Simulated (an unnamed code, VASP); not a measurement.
**AlH5: VASP beside the unnamed code**

```
Al H
1.0
     3.51327    0.00175   -0.00033
     0.01242    3.52263   -0.00277
     0.00017    0.00766    7.01804
Al H
2 10
Direct
  0.50892 0.50609 0.75005
  0.49108 0.49391 0.24995
  0.00529 0.49901 0.74992
  0.99471 0.50099 0.25008
  0.49765 0.00369 0.75006
  0.50235 0.99631 0.24994
  0.06743 0.03869 0.96361
  0.06485 0.04566 0.53549
  0.50000 0.50000 0.00000
  0.50000 0.50000 0.50000
  0.93257 0.96131 0.03639
  0.93515 0.95434 0.46451
```

Alike in both runs: functional PBE; k mesh 10 × 10 × 6; no spin polarisation.

The unnamed code relaxed the structure, and its values are those at the end. VASP's run is a single point on that final structure, the one shown.

|  | VASP | unnamed code |
| --- | --- | --- |
| version | VASP 6.6.1 | unnamed code |
| potentials or method | VASP PAW PBE potentials, release 64 (Al, H) | scalar-relativistic, plane waves, PAW |
| plane-wave cutoff (eV) | 520 | 420 |
| occupations | gaussian, width 0.01 eV | fixed |
| valence electrons in the cell | 16 | 16 |

```csv
,VASP,unnamed code,unnamed code less VASP
gap on the k mesh at the Fermi level (eV),0.24,0.25,+0.015
least direct gap on the mesh (eV),3.19,3.19,+0.005
pressure (GPa),-0.3,0.0,+0.28
rms of the force components (eV/Å),0.003,0.000,-0.0032
```

Cost of the runs:

- unnamed code: 6.2 min of wall time on 1 thread of an Intel Xeon at 2.7 GHz, started by `dft run input.yaml --threads 1 --pin off --max-ram 2560MiB --backend cpu --events-out ev --progress --plain --runs-dir out`.

Each time is that of a single run on a host shared with other jobs, which can slow it. The unnamed code's time covers its whole relaxation, of 13 steps. The unnamed code was a development build. These times show the scale of the cost.
